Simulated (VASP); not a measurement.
Here is a VASP 6.6.1 calculation.

Contents of INCAR:

```
SYSTEM = NaH
PREC     = Accurate       ! precision mode
ENCUT    = 500            ! plane-wave cutoff, eV
EDIFF    = 1E-6           ! SCF threshold, eV
ISMEAR   = 0              ! smearing method
SIGMA    = 0.01           ! smearing width, eV
LREAL    = .FALSE.        ! projectors in reciprocal space
LASPH    = .TRUE.         ! aspherical terms in the spheres
NELM     = 120            ! most SCF steps
ALGO     = Normal         ! electronic algorithm
ISIF     = 2              ! what is computed and relaxed
LWAVE    = .FALSE.        ! write WAVECAR
LCHARG   = .TRUE.         ! write CHGCAR
GGA      = PE             ! functional
LELF     = .TRUE.         ! ELF
LVHAR    = .TRUE.       
NBANDS   = 11             ! bands
GGA_COMPAT= .FALSE.
```

File KPOINTS:

```
Automatic mesh
0
G
  8 8 8
  0 0 0
```

Contents of POSCAR:

```
NaH
1.0
    0.0000000000      2.4158416219      2.4158416219
    2.4158416219      0.0000000000      2.4158416219
    2.4158416219      2.4158416219      0.0000000000
Na H
1 1
Direct
    0.0000000000      0.0000000000      0.0000000000
    0.5000000000      0.5000000000      0.5000000000
```

Potentials or basis: VASP PAW PBE potentials, release 64 (Na_pv, H).

Run with:

```console
$ cat potpaw_PBE.64/Na_pv/POTCAR potpaw_PBE.64/H/POTCAR > POTCAR
$ mpirun -np 1 vasp_std > vasp.out
```

Question: Predict the pressure.

Answer: -0.1 GPa.

Question: Estimate the band gap on the k mesh.

Answer: 3.76 eV (least direct gap 4.62 eV).

A k mesh can miss the band edges.

Cost: the PBE single point behind this (2 atoms in its input) took 7.8 s on one MPI rank of AMD EPYC 7R13 (Zen 3). The host was shared with other jobs, which can slow a run.
